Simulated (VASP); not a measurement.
Write the native input for VASP 6.6.1 that does the following.

* Task: relaxation of cell and atoms
* Functional: PBE
* Potentials or basis: VASP PAW PBE potentials, release 64 (Sc_sv, Ga_d, S)
* Cutoff: 600 eV
* k mesh: 4 × 4 × 3
* Occupations: gaussian, width 0.2 eV
* Spin: no spin polarisation
* Dipole correction: no
* Further INCAR settings: ALGO = Normal; EDIFF = 1e-06; IBRION = 2; EDIFFG = -0.08; NSW = 36; ISIF = 3

The structure of ScGa5S lies in POSCAR:

```
ScGa5S
1.0
    4.0591770000      0.0000000000      0.0000000000
    0.0000000000      4.0591770000      0.0000000000
    0.0000000000      0.0000000000      7.2735063400
Sc Ga S
1 5 1
Direct
    0.0000000000      0.0000000000      0.0000000000
    0.5000000000      0.5000000000      0.0000000000
    0.5000000000      0.0000000000      0.7003319900
    0.0000000000      0.5000000000      0.7003319900
    0.5000000000      0.0000000000      0.2996680100
    0.0000000000      0.5000000000      0.2996680100
    0.5000000000      0.5000000000      0.5000000000
```

The cell was generated, and may not be a known phase.

One way to write it, as run:

INCAR

```
SYSTEM = ScGa5S
PREC = Accurate
ENCUT = 600
EDIFF = 1E-6
ISMEAR = 0
SIGMA = 0.2
LREAL = .False.
LASPH = .True.
NELM = 60
ALGO = Normal
ISIF = 3
LWAVE = .False.
LCHARG = .False.
GGA = PE
IBRION = 2
NSW = 36
EDIFFG = -0.08
```

KPOINTS

```
regular mesh
0
Gamma
  4 4 3
  0 0 0
```

Potentials or basis: VASP PAW PBE potentials, release 64 (Sc_sv, Ga_d, S).

Command:

```sh
$ cat potpaw_PBE.64/Sc_sv/POTCAR potpaw_PBE.64/Ga_d/POTCAR potpaw_PBE.64/S/POTCAR > POTCAR
$ mpirun -np 1 vasp_std > vasp.out
```

It gave:

```
Relaxed volume                        : 19.00 Å³/atom
Relaxed cell                          : a = 4.059 Å, b = 4.059 Å, c = 8.072 Å, α = 90.00°, β = 90.00°, γ = 90.00°
Space group after relaxing (to 0.1 Å) : P4/mmm (No. 123)
Energy gained by relaxing             : 170.2 meV/atom
Ionic steps                           : 6
Pressure after relaxing               : -0.1 GPa
Largest force after relaxing          : 0.025 eV/Å
Band gap on the k mesh                : zero (bands 41 and 42 overlap by 1.04 eV)
```

Caveat: the k points lie up to 0.39 Å⁻¹ apart in the final cell, too coarse for converged energies and pressures of a metal.

Wall time 5.6 min on 1 thread of Intel(R) Xeon(R) Platinum 8375C CPU @ 2.90GHz (Ice Lake), with other jobs on the host, peak memory 0.29 GiB.
